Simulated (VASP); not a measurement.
## Au: single point with r2SCAN

Au:

```
CELL_PARAMETERS angstrom
0.00000 2.17686 1.85033
2.17686 0.00000 1.85033
2.17686 2.17686 0.00000
ATOMIC_POSITIONS crystal
Au 0.00000 0.00000 0.00000
```

This cell differs from its parent crystal: ratio of the length along z to the lengths across it x 0.85, volume and fractional coordinates fixed.

```yaml
Program: VASP 6.6.1
Task: single point
Functional: r2SCAN
Potentials_or_basis: VASP PAW PBE potentials, release 64 (Au)
Cutoff: 520 eV
k_mesh: 28 × 28 × 28
Occupations: gaussian, width 0.15 eV
Spin: no spin polarisation
Dipole_correction: no
Further_INCAR_settings: ALGO = Normal; EDIFF = 1e-06; NBANDS = 12
```

The pressure is 0.7 GPa and the band gap on the k mesh is zero (an odd number of electrons rules out a gap without spin polarisation).

Stress tensor (GPa, compression positive):
```
0.31 0.00 0.00
0.00 0.31 0.00
0.00 0.00 1.44
```

Levels at points of the mesh, in eV from the Fermi level:
| k point | band 4 | band 5 | band 6 | band 7 | band 8 | band 9 |
| --- | --- | --- | --- | --- | --- | --- |
| (0.00, 0.00, 0.00) | -4.16 | -3.94 | -2.88 | 15.76 | 18.40 | 18.40 |
| (0.50, 0.00, 0.00) | -2.60 | -1.83 | -0.63 | 3.11 | 14.08 | 15.92 |
| (0.50, 0.50, 0.00) | -1.84 | -1.84 | 3.38 | 8.27 | 8.53 | 8.53 |
| (0.50, 0.00, 0.50) | -2.43 | -1.53 | 0.41 | 4.59 | 11.47 | 11.83 |

Wall time 45 min on 1 thread of Intel Xeon 8259CL, on a shared host, peak memory 0.41 GiB.

Caveat: the PAW data sets were made with another functional, which shifts forces and pressure a little; spin-orbit coupling is left out, which moves the levels of the heavy elements.
